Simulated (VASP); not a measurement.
Wanted: the native input for a VASP 6.6.1 run.

```yaml
Task: single point
Functional: PBE
Potentials_or_basis: VASP PAW PBE potentials, release 64 (Cu, Cl)
Cutoff: 600 eV
k_mesh: 2 × 2 × 2
Occupations: gaussian, width 0.01 eV
Spin: no spin polarisation
Dipole_correction: no
Further_INCAR_settings: ALGO = Normal; EDIFF = 1e-06; NBANDS = 16
```

The structure of CuCl lies in POSCAR:

```
CuCl
1.0
    0.0000000000      2.7325623600      2.7325623600
    2.7325623600      0.0000000000      2.7325623600
    2.7325623600      2.7325623600      0.0000000000
Cu Cl
1 1
Direct
    0.0000000000      0.0000000000      0.0000000000
    0.2500000000      0.2500000000      0.2500000000
```

The input as run:

INCAR

```
SYSTEM = CuCl
ALGO     = Normal         ! electronic algorithm
EDIFF    = 1E-6           ! SCF threshold, eV
ENCUT    = 600            ! plane-wave cutoff, eV
GGA      = PE             ! functional
GGA_COMPAT= .FALSE.      
ISIF     = 2              ! what is computed and relaxed
ISMEAR   = 0              ! smearing method
LASPH    = .TRUE.         ! aspherical terms in the spheres
LCHARG   = .TRUE.         ! write CHGCAR
LELF     = .TRUE.         ! ELF
LREAL    = .FALSE.        ! projectors in reciprocal space
LVHAR    = .TRUE.       
LWAVE    = .FALSE.        ! write WAVECAR
NBANDS   = 16             ! bands
NELM     = 120            ! most SCF steps
PREC     = Accurate       ! precision mode
SIGMA    = 0.01           ! smearing width, eV
```

KPOINTS

```
k-points
0
G
  2 2 2
  0 0 0
```

Potentials or basis: VASP PAW PBE potentials, release 64 (Cu, Cl).

Command:

```bash
$ cat potpaw_PBE.64/Cu/POTCAR potpaw_PBE.64/Cl/POTCAR > POTCAR
$ mpirun -np 1 vasp_std > vasp.out
```

It gave:

```
Pressure               : 1.8 GPa
Band gap on the k mesh : 0.58 eV, direct
```

Caveat: the k points lie up to 1.00 Å⁻¹ apart.

It took 5.1 s on 1 thread of Intel Xeon 6975P-C, with other jobs on the host, peak memory 0.17 GiB.
